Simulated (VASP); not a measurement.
# GaN (R3m) in VASP: notebook

Runs on GaN. Level: r2SCAN. Tasks: single point.

Program: VASP 6.6.1. These are calculated values, not measurements. Logs are shortened: lines on timing, memory, paths and dates and some standing lists are left out, and cuts for length are marked.

## (1) The cell of the first run

The structure is trigonal, space group R3m (No. 160). Conventional cell: a = 3.265 Å, b = 3.265 Å, c = 7.438 Å, α = 90.00°, β = 90.00°, γ = 120.00°. Ga (site symmetry 3m) has 4 N at 1.86 to 1.98 Å within 2.5 Å. Within 2.5 Å of N (site symmetry 3m) lie 4 Ga at 1.86 to 1.98 Å.

## (2) Single point, r2SCAN

File POSCAR:

```
GaN
1.0
   -0.1077383064      2.2009396875      2.2009396875
    2.2009396875     -0.1077383064      2.2009396875
    2.2009396875      2.2009396875     -0.1077383064
Ga N
1 1
Direct
    0.0000000000      0.0000000000      0.0000000000
    0.7500000000      0.7500000000      0.7500000000
```

File INCAR.step1:

```
PREC = Accurate
ENCUT = 520
ISMEAR = 0
SIGMA = 0.05
LREAL = F
LASPH = T
NELM = 100
NBANDS = 16
GGA = PE
ALGO = Normal
EDIFF = 1E-4
LWAVE = T
LCHARG = F
```

File INCAR.step2:

```
PREC = Accurate
ENCUT = 520
EDIFF = 1E-6
ISMEAR = 0
SIGMA = 0.05
LREAL = F
LASPH = T
NELM = 100
ALGO = Normal
ISIF = 2
LWAVE = F
LCHARG = T
METAGGA = R2SCAN
LMIXTAU = T
LELF = T
LVHAR = T
NBANDS = 16
ISTART = 1
```

File KPOINTS:

```
Automatic mesh
0
Gamma
  12 12 12
```

Potentials or basis: VASP PAW PBE potentials, release 64 (Ga_d, N).

Command:

```bash
> cat potpaw_PBE.64/Ga_d/POTCAR potpaw_PBE.64/N/POTCAR > POTCAR
> cp INCAR.step1 INCAR
> mpirun -np 1 vasp_std > vasp.out
> cp INCAR.step2 INCAR
> mpirun -np 1 vasp_std > vasp.out
```

OUTCAR:

```text
PREC = Accurate
   ENCUT = 520
   EDIFF = 1E-6
   ISMEAR = 0
   LREAL = F
   LASPH = T
   NELM = 100
   ISIF = 2
   METAGGA = R2SCAN
   ISTART = 1

 ion  position               nearest neighbor table
   1  0.000  0.000  0.000-   2 1.86   2 1.98   2 1.98   2 1.98
   2  0.750  0.750  0.750-   1 1.86   1 1.98   1 1.98   1 1.98

  LATTYP: Found a trigonal (rhomboedric) cell.
 ALAT       =     3.1144628042
 COS(alpha) =     0.4505091948

  Lattice vectors:

 A1 = (  -0.1077383064,   2.2009396875,   2.2009396875)
 A2 = (   2.2009396875,  -0.1077383064,   2.2009396875)
 A3 = (   2.2009396875,   2.2009396875,  -0.1077383064)

Analysis of symmetry for initial positions (statically):
=====================================================================
 Subroutine PRICEL returns:
 Original cell was already a primitive cell.

 Routine SETGRP: Setting up the symmetry group for a
 trigonal (rhombohedral) supercell.

 Subroutine GETGRP returns: Found  6 space group operations
 (whereof  6 operations were pure point group operations)
 out of a pool of 12 trial point group operations.

The static configuration has the point symmetry C_3v.

Analysis of symmetry for dynamics (positions and initial velocities):
=====================================================================
 Subroutine PRICEL returns:
 Original cell was already a primitive cell.

 Routine SETGRP: Setting up the symmetry group for a
 trigonal (rhombohedral) supercell.

 Subroutine GETGRP returns: Found  6 space group operations
 (whereof  6 operations were pure point group operations)
 out of a pool of 12 trial point group operations.

The dynamic configuration has the point symmetry C_3v.

 Subroutine INISYM returns: Found  6 space group operations
 (whereof  6 operations are pure point group operations),
 and found     1 'primitive' translations

----------------------------------------------------------------------------------------

                                     Primitive cell

  volume of cell :      22.8877

  direct lattice vectors                    reciprocal lattice vectors
    -0.107738306  2.200939688  2.200939688    -0.211140401  0.222007922  0.222007922
     2.200939688 -0.107738306  2.200939688     0.222007922 -0.211140401  0.222007922
     2.200939688  2.200939688 -0.107738306     0.222007922  0.222007922 -0.211140401

  length of vectors
     3.114462804  3.114462804  3.114462804     0.378358697  0.378358697  0.378358697

  position of ions in fractional coordinates (direct lattice)
     0.000000000  0.000000000  0.000000000
     0.750000000  0.750000000  0.750000000

  ion indices of the primitive-cell ions
   primitive index   ion index
                 1           1
                 2           2

----------------------------------------------------------------------------------------

 KPOINTS: Automatic mesh

Automatic generation of k-mesh.
 Grid dimensions read from file:
 generate k-points for:   12   12   12

 Generating k-lattice:

  Cartesian coordinates                     Fractional coordinates (reciprocal lattice)
    -0.017595033  0.018500660  0.018500660     0.083333333  0.000000000 -0.000000000
     0.018500660 -0.017595033  0.018500660     0.000000000  0.083333333 -0.000000000
     0.018500660  0.018500660 -0.017595033     0.000000000  0.000000000  0.083333333

  Length of vectors
     0.031529891  0.031529891  0.031529891

  Shift w.r.t. Gamma in fractional coordinates (k-lattice)
     0.000000000  0.000000000  0.000000000

 Subroutine IBZKPT returns following result:
 ===========================================

 Found    189 irreducible k-points:

 Following reciprocal coordinates:
            Coordinates               Weight
  0.000000  0.000000  0.000000      1.000000
  0.083333  0.000000  0.000000      6.000000
  0.166667  0.000000 -0.000000      6.000000
  0.250000 -0.000000 -0.000000      6.000000
  0.333333  0.000000 -0.000000      6.000000
  0.416667 -0.000000 -0.000000      6.000000
[... 16 lines left out ...]
  0.500000  0.166667 -0.000000     12.000000
 -0.416667  0.166667  0.000000     12.000000
 [... further k-points ...]
   k-points           NKPTS =    189   k-points in BZ     NKDIM =    189   number of bands    NBANDS=     16
   number of dos      NEDOS =    301   number of ions     NIONS =      2
   total plane-waves  NPLWV =  13824
   dimension x,y,z NGX =    24 NGY =   24 NGZ =   24
   dimension x,y,z NGXF=    48 NGYF=   48 NGZF=   48
   ions per type =               1   1
   NGX,Y,Z   is equivalent  to a cutoff of  12.81, 12.81, 12.81 a.u.
   NGXF,Y,Z  is equivalent  to a cutoff of  25.62, 25.62, 25.62 a.u.
 SYSTEM =  unknown system
   PREC   = accura    normal or accurate (medium, high low for compatibility)
   ISTART =      1    job   : 0-new  1-cont  2-samecut
   ICHARG =      0    charge: 1-file 2-atom 10-const
   ISPIN  =      1    spin polarized calculation?
   LNONCOLLINEAR =      F non collinear calculations
   LSORBIT =      F    spin-orbit coupling
   LASPH  =      T    aspherical Exc in radial PAW
   ENCUT  =  520.0 eV  38.22 Ry    6.18 a.u.   5.79  5.79  5.79*2*pi/ulx,y,z
   NELM   =    100;   NELMIN=  2; NELMDL=  0     # of ELM steps
   EDIFF  = 0.1E-05   stopping-criterion for ELM
   LREAL  =      F    real-space projection
   EDIFFG = 0.1E-04   stopping-criterion for IOM
   NSW    =      0    number of steps for IOM
   IBRION =     -1    ionic relax: 0-MD 1-quasi-New 2-CG
   NFREE  =      0    steps in history (QN), initial steepest desc. (CG)
   ISIF   =      2    stress and relaxation
   ISYM   =      2    0-nonsym 1-usesym 2-fastsym
   POTIM  = 0.5000    time-step for ionic-motion
   TEBEG  =    0.0;   TEEND  =   0.0 temperature during run
   PSTRESS=    0.0 pullay stress
   NELECT =      18.0000    total number of electrons
   NUPDOWN=      -1.0000    fix difference up-down
   EMIN   =  10.00;   EMAX   =-10.00  energy-range for DOS
   EFERMI =   0.00;   METHOD = LEGACY
   ISMEAR =     0;   SIGMA  =   0.05  broadening in eV -4-tet -1-fermi 0-gaus
   EFERMI_NEDOS =   21; number of points for ismear=-14 and -15
   IALGO  =     38    algorithm
   IMIX   =      4    mixing-type and parameters
     AMIX     =   0.40;   BMIX     =  1.00
     AMIX_MAG =   1.60;   BMIX_MAG =  1.00
  volume/ion in A,a.u.               =      11.44        77.23
  Fermi-wavevector in a.u.,A,eV,Ry     =   1.511117  2.855596 31.068543  2.283473
  Thomas-Fermi vector in A             =   2.621216
   LORBIT       =      0    0 simple, 1 ext, 2 COOP (PROOUT), +10 PAW based schemes
   METAGGA = R2SCAN    functional components
   LHFCALC =     F    Hartree Fock is set to
   AEXX    =    0.0000 exact exchange contribution
   IVDW    =     0    specifies the selected vdW correction
   LEPSILON=     F    determine dielectric tensor
   LRPA    =     F    only Hartree local field effects (RPA)
 non-spin polarized calculation
 Gauss-broadening in eV      SIGMA  =   0.05
  energy-cutoff  :      520.00
  volume of cell :       22.89
 maximum number of plane-waves:       630
   NGX = 11   NGY = 11   NGZ = 11

 number of electron      17.9999991 magnetization

 Free energy of the ion-electron system (eV)
  ---------------------------------------------------
  ext. energy  EPLUGINS =         0.00000000
  ---------------------------------------------------
  free energy    TOTEN  =       -21.79275013 eV

  energy without entropy =      -21.79275013  energy(sigma->0) =      -21.79275013

 E-fermi :   5.3740     XC(G=0): -12.6309

 val. band max:        5.1704774453   @ k =   0.0000   0.0000   0.0000
 cond. band min:       7.0229590515   @ k =   0.0000   0.0000   0.0000
 fundamental gap:      1.8524816062
 Fermi energy:         5.3740139849

 k-point     1 :       0.0000    0.0000    0.0000
  band No.  band energies     occupation
      1     -11.7488      2.00000
      2      -8.8273      2.00000
      3      -8.8273      2.00000
      4      -8.8250      2.00000
      5      -8.4740      2.00000
      6      -8.4740      2.00000
[... 8 lines left out ...]
     15      24.4477      0.00000
     16      24.4477      0.00000

 k-point     2 :       0.0833    0.0000    0.0000
  band No.  band energies     occupation
      1     -11.6754      2.00000
      2      -8.8228      2.00000
      3      -8.8195      2.00000
      4      -8.7915      2.00000
      5      -8.4752      2.00000
      6      -8.4736      2.00000
[... 8 lines left out ...]
     15      23.4135      0.00000
     16      24.1520      0.00000

 k-point     3 :       0.1667    0.0000   -0.0000
  band No.  band energies     occupation
      1     -11.4771      2.00000
      2      -8.7999      2.00000
      3      -8.7979      2.00000
      4      -8.6896      2.00000
      5      -8.4768      2.00000
      6      -8.4698      2.00000
[... 8 lines left out ...]
     15      22.7536      0.00000
     16      23.3788      0.00000

 k-point     4 :       0.2500   -0.0000   -0.0000
  band No.  band energies     occupation
      1     -11.2185      2.00000
      2      -8.7776      2.00000
      3      -8.7672      2.00000
      4      -8.4956      2.00000
      5      -8.4737      2.00000
      6      -8.4322      2.00000
[... 8 lines left out ...]
     15      22.1292      0.00000
     16      23.4961      0.00000
[... 324 lines left out ...]
 k-point    22 :       0.4167    0.1667   -0.0000
  band No.  band energies     occupation
      1     -10.8103      2.00000
      2      -8.7225      2.00000
      3      -8.6847      2.00000
      4      -8.5318      2.00000
      5      -8.4261      2.00000
      6      -7.7205      2.00000
[... 8 lines left out ...]
     15      25.1384      0.00000
     16      26.7842      0.00000

 k-point    23 :       0.5000    0.1667   -0.0000
  band No.  band energies     occupation
      1     -10.7323      2.00000
      2      -8.7251      2.00000
      3      -8.6816      2.00000
      4      -8.5033      2.00000
      5      -8.4266      2.00000
      6      -7.3291      2.00000
[... 8 lines left out ...]
     15      25.2054      0.00000
     16      26.7410      0.00000

 k-point    24 :      -0.4167    0.1667    0.0000
  band No.  band energies     occupation
      1     -10.7284      2.00000
      2      -8.7287      2.00000
      3      -8.6870      2.00000
      4      -8.4842      2.00000
      5      -8.4419      2.00000
      6      -7.2704      2.00000
[... 8 lines left out ...]
     15      24.8959      0.00000
     16      25.7713      0.00000

 [... further k-points ...]
[... 5 lines left out ...]
  --------------------------------------------------------------------------------------
  -------------------------------------------------------------------------------------
  Total        0.2253320      0.2253320      0.2253320      1.4744433      1.4744433      1.4744433
  in kB       15.7735875     15.7735875     15.7735875    103.2132907    103.2132907    103.2132907
  external PRESSURE =      15.7735875 kB  Pullay stress =       0.0000000 kB

 VOLUME and BASIS-vectors are now :
 -----------------------------------------------------------------------------
  energy-cutoff  :      520.00
  volume of cell :       22.89
      direct lattice vectors                 reciprocal lattice vectors
    -0.107738306  2.200939688  2.200939688    -0.211140401  0.222007922  0.222007922
     2.200939688 -0.107738306  2.200939688     0.222007922 -0.211140401  0.222007922
     2.200939688  2.200939688 -0.107738306     0.222007922  0.222007922 -0.211140401

 POSITION                                       TOTAL-FORCE (eV/Angst)
 -----------------------------------------------------------------------------------
      0.00000      0.00000      0.00000         0.560469      0.560469      0.560469
      3.22061      3.22061      3.22061        -0.560469     -0.560469     -0.560469
 -----------------------------------------------------------------------------------
    total drift:                               -0.016274     -0.016274     -0.016274

  FREE ENERGIE OF THE ION-ELECTRON SYSTEM (eV)
  ---------------------------------------------------
  free  energy   TOTEN  =       -21.7927501343 eV

  energy  without entropy=      -21.7927501343  energy(sigma->0) =      -21.79275013
```

Run time: 4.8 min. Hardware: 1 thread of Intel Xeon 6975P-C, shared host; peak memory 0.19 GiB.

Results:

| Property | Result |
| --- | --- |
| Free energy | -21.7928 eV |
| Pressure | 1.6 GPa |
| Largest force | 0.971 eV/Å |
| Band gap on the k mesh | 1.85 eV, direct |

Forces in eV/Å, atoms in the order of the input:
```
Ga   0.560  0.560  0.560
N   -0.560 -0.560 -0.560
```

Caveat: the PAW data sets were made with another functional, which shifts forces and pressure a little.

## (3) Single point, r2SCAN

File POSCAR:

```
GaN
1.0
   -0.9464109504      1.8928219009      1.8928219009
    1.8928219009     -0.9464109504      1.8928219009
    1.8928219009      1.8928219009     -0.9464109504
Ga N
1 1
Direct
    0.0000000000      0.0000000000      0.0000000000
    0.7500000000      0.7500000000      0.7500000000
```

File INCAR.step1:

```
PREC = Accurate
ENCUT = 520
ISMEAR = 0
SIGMA = 0.05
LREAL = False
LASPH = True
NELM = 100
NBANDS = 16
GGA = PE
ALGO = Normal
EDIFF = 1E-4
LWAVE = True
LCHARG = False
```

File INCAR.step2:

```
PREC = Accurate
ENCUT = 520
EDIFF = 1E-6
ISMEAR = 0
SIGMA = 0.05
LREAL = False
LASPH = True
NELM = 100
ALGO = Normal
ISIF = 2
LWAVE = False
LCHARG = False
METAGGA = R2SCAN
LMIXTAU = True
NBANDS = 16
ISTART = 1
```

File KPOINTS:

```
regular mesh
0
Gamma
  12 12 12
```

Potentials or basis: VASP PAW PBE potentials, release 64 (Ga_d, N).

Command:

```bash
> cat potpaw_PBE.64/Ga_d/POTCAR potpaw_PBE.64/N/POTCAR > POTCAR
> cp INCAR.step1 INCAR
> mpirun -np 1 vasp_std > vasp.out
> cp INCAR.step2 INCAR
> mpirun -np 1 vasp_std > vasp.out
```

Run time: 98 s. Hardware: 1 thread of Intel Xeon Platinum 8559C (Emerald Rapids), shared host; peak memory 0.19 GiB.

It converged, with:

```yaml
Free_energy: -6.9015 eV
Pressure: 198.3 GPa
Largest_force: 66.134 eV/Å
Band_gap_on_the_k_mesh: zero (band 9 reaches 5.62 eV, above the bottom of band 10 at 5.37 eV)
```

Forces in eV/Å, atoms in the order of the input:
```
Ga   38.183  38.183  38.183
N   -38.183 -38.183 -38.183
```

Stress tensor (GPa, compression positive):
```
198.27 200.01 200.01
200.01 198.27 200.01
200.01 200.01 198.27
```

Levels at points of the mesh, in eV from the Fermi level:
```
           k point  band 5  band 6  band 7  band 8  band 9  band 10  band 11  band 12  band 13  band 14
(0.00, 0.00, 0.00)  -15.54  -15.04   -1.01   -0.68   -0.68    -0.32     7.74     7.74    16.95    16.95
(0.50, 0.00, 0.00)  -15.54  -13.46   -7.70   -0.30   -0.11     3.01     6.96    10.67    14.90    15.95
(0.50, 0.50, 0.00)  -15.45  -12.13   -5.99   -5.26   -0.38     0.89     8.64    10.25    13.74    18.23
(0.50, 0.50, 0.50)  -15.52  -10.97   -4.30   -4.30   -3.74     2.57     5.15     5.15     8.62    18.35
```

Caveat: the PAW data sets were made with another functional, which shifts forces and pressure a little.

## (4) Single point, r2SCAN

File POSCAR:

```
GaN
1.0
    1.1924030783      2.9810076958      2.9810076958
    2.9810076958      1.1924030783      2.9810076958
    2.9810076958      2.9810076958      1.1924030783
Ga N
1 1
Direct
    0.0000000000      0.0000000000      0.0000000000
    0.7500000000      0.7500000000      0.7500000000
```

File INCAR.step1:

```
ALGO = Normal
EDIFF = 1E-4
ENCUT = 520
GGA = PE
ISMEAR = 0
LASPH = T
LCHARG = F
LREAL = F
LWAVE = T
NBANDS = 16
NELM = 100
PREC = Accurate
SIGMA = 0.05
```

File INCAR.step2:

```
ALGO = Normal
EDIFF = 1E-6
ENCUT = 520
ISIF = 2
ISMEAR = 0
ISTART = 1
LASPH = T
LCHARG = F
LMIXTAU = T
LREAL = F
LWAVE = F
METAGGA = R2SCAN
NBANDS = 16
NELM = 100
PREC = Accurate
SIGMA = 0.05
```

File KPOINTS:

```
k-points
0
Gamma
  12 12 12
```

Command:

```bash
> cat potpaw_PBE.64/Ga_d/POTCAR potpaw_PBE.64/N/POTCAR > POTCAR
> cp INCAR.step1 INCAR
> mpirun -np 1 vasp_std > vasp.out
> cp INCAR.step2 INCAR
> mpirun -np 1 vasp_std > vasp.out
```

It took 5.5 min on 1 thread of Intel Xeon Platinum 8559C (Emerald Rapids), shared host; peak memory 0.25 GiB.

It converged, with:

```
Free energy            : -16.5960 eV
Pressure               : 67.4 GPa
Largest force          : 2.393 eV/Å
Band gap on the k mesh : zero (band 9 reaches 6.95 eV, above the bottom of band 10 at 5.04 eV)
```

Forces on the atoms (eV/Å):
```
Ga  -1.382 -1.382 -1.382
N    1.382  1.382  1.382
```

Stress tensor (GPa, compression positive):
```
 67.38 -32.67 -32.67
-32.67  67.38 -32.67
-32.67 -32.67  67.38
```

Levels at points of the mesh, in eV from the Fermi level:
```csv
k point,band 5,band 6,band 7,band 8,band 9,band 10,band 11,band 12,band 13,band 14
"(0.00, 0.00, 0.00)",-15.31,-15.31,-7.18,-3.35,1.10,1.10,10.87,14.40,18.52,18.52
"(0.50, 0.00, 0.00)",-15.05,-13.08,-8.19,-3.24,-0.92,1.22,4.20,10.42,13.57,14.15
"(0.50, 0.50, 0.00)",-15.05,-13.09,-8.01,-3.84,-0.99,0.94,4.85,11.84,14.26,14.96
"(0.50, 0.50, 0.50)",-15.31,-15.31,-9.15,0.41,1.08,1.08,8.33,14.16,18.57,18.57
```

Caveat: the PAW data sets were made with another functional, which shifts forces and pressure a little.

## (5) The runs side by side

| cell | gap on the mesh (eV) | pressure (GPa) | largest force (eV/Å) |
| --- | --- | --- | --- |
| a = 3.114 Å, angles 63.2°, 2 atoms | 1.85 | 1.6 | 0.97 |
| a = 2.839 Å, 2 atoms | none | 198.3 | 66.13 |
| a = 4.381 Å, angles 33.6°, 2 atoms | none | 67.4 | 2.39 |

Alike in all rows: task single point; level r2SCAN; potentials or basis VASP PAW PBE potentials, release 64 (Ga_d, N); no spin polarisation; k mesh 12 × 12 × 12; cutoff (eV) 520; smearing gaussian 0.05 eV.

Caveats: the PAW data sets were made with another functional, which shifts forces and pressure a little.

Absolute energies hang on the potentials; compare differences alone.
